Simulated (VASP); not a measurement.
Wanted: the native input for a VASP 6.6.1 run.

- Task: single point
- Functional: LDA
- Potentials or basis: VASP PAW LDA potentials, release 64 (Au)
- Cutoff: 400 eV
- k mesh: 18 × 18 × 18
- Occupations: gaussian, width 0.1 eV
- Spin: no spin polarisation
- Dipole correction: no
- k mesh for the DOS: 27 × 27 × 27
- Occupations for the DOS: tetrahedron
- Further INCAR settings: ALGO = Normal; EDIFF = 1e-06; NBANDS = 12

The system is Au.

```
Au
1.0
     0.00000    2.02414    2.02414
     2.02414    0.00000    2.02414
     2.02414    2.02414    0.00000
Au
1
Cartesian
  0.0000 0.0000 0.0000
```

These files were run (other wordings do the same):

POSCAR

```
Au
1.0
    0.0000000000      2.0241391429      2.0241391429
    2.0241391429      0.0000000000      2.0241391429
    2.0241391429      2.0241391429      0.0000000000
Au
1
Direct
    0.0000000000      0.0000000000      0.0000000000
```

INCAR.step1

```
PREC = Accurate
ENCUT = 400
EDIFF = 1E-6
ISMEAR = 0
SIGMA = 0.1
LREAL = F
LASPH = T
NELM = 120
ALGO = Normal
ISIF = 2
LWAVE = F
LCHARG = T
LMAXMIX = 4
NBANDS = 12
GGA_COMPAT = F
NEDOS = 2001
LORBIT = 11
```

KPOINTS.step1

```
Automatic mesh
0
Gamma
  18 18 18
```

INCAR.step2

```
PREC = Accurate
ENCUT = 400
EDIFF = 1E-6
ISMEAR = -5
SIGMA = 0.1
LREAL = F
LASPH = T
NELM = 120
ALGO = Normal
ISIF = 2
LWAVE = F
LCHARG = F
LMAXMIX = 4
LORBIT = 11
NBANDS = 12
NEDOS = 1001
ICHARG = 11
GGA_COMPAT = F
```

KPOINTS.step2

```
Automatic mesh
0
Gamma
  27 27 27
```

Potentials or basis: VASP PAW LDA potentials, release 64 (Au).

Launch:

```sh
$ cat potpaw_LDA.64/Au/POTCAR > POTCAR
$ cp INCAR.step1 INCAR
$ cp KPOINTS.step1 KPOINTS
$ mpirun -np 1 vasp_std > vasp.out
$ cp INCAR.step2 INCAR
$ cp KPOINTS.step2 KPOINTS
$ mpirun -np 1 vasp_std > vasp.out
```

Results of the run:

```
Valence electrons inside the program's atomic spheres : Au 9.69
```

It took 64 s on 1 thread of Intel Xeon 8481C, on a shared host, peak memory 0.19 GiB.
